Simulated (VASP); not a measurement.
Wanted: the native input for a VASP 6.6.1 run.

```
Task                   : single point
Functional             : r2SCAN
Potentials or basis    : VASP PAW PBE potentials, release 64 (Ga_d, As)
Cutoff                 : 550 eV
k mesh                 : 6 × 6 × 6
Occupations            : gaussian, width 0.1 eV
Spin                   : no spin polarisation
Dipole correction      : no
Further INCAR settings : ALGO = Normal; EDIFF = 1e-06; NBANDS = 16
```

The system is GaAs.

```
Ga As
1.0
     0.00000    2.82650    2.82650
     2.82650    0.00000    2.82650
     2.82650    2.82650    0.00000
Ga As
1 1
Direct
  0.00000 0.00000 0.00000
  0.25000 0.25000 0.25000
```

These files were run (other wordings do the same):

POSCAR

```
GaAs
1.0
    0.0000000000      2.8265000000      2.8265000000
    2.8265000000      0.0000000000      2.8265000000
    2.8265000000      2.8265000000      0.0000000000
Ga As
1 1
Direct
    0.0000000000      0.0000000000      0.0000000000
    0.2500000000      0.2500000000      0.2500000000
```

INCAR.step1

```
PREC = Accurate
ENCUT = 550
ISMEAR = 0
SIGMA = 0.1
LREAL = F
LASPH = T
NELM = 120
NBANDS = 16
GGA = PE
ALGO = Normal
EDIFF = 1E-5
LWAVE = T
LCHARG = F
GGA_COMPAT = F
```

INCAR.step2

```
PREC = Accurate
ENCUT = 550
EDIFF = 1E-6
ISMEAR = 0
SIGMA = 0.1
LREAL = F
LASPH = T
NELM = 120
ALGO = Normal
ISIF = 2
LWAVE = F
LCHARG = F
METAGGA = R2SCAN
LMIXTAU = T
NBANDS = 16
ISTART = 1
GGA_COMPAT = F
```

KPOINTS

```
regular mesh
0
Gamma
  6 6 6
```

Potentials or basis: VASP PAW PBE potentials, release 64 (Ga_d, As).

Launch:

```bash
$ cat potpaw_PBE.64/Ga_d/POTCAR potpaw_PBE.64/As/POTCAR > POTCAR
$ cp INCAR.step1 INCAR
$ mpirun -np 1 vasp_std > vasp.out
$ cp INCAR.step2 INCAR
$ mpirun -np 1 vasp_std > vasp.out
```

It gave:

```
Pressure               : 0.6 GPa
Band gap on the k mesh : 1.00 eV
```

Caveat: the PAW data sets were made with another functional, which shifts forces and pressure a little.

It took 37 s on 1 thread of Intel Xeon 8481C, with other jobs on the host, peak memory 0.19 GiB.
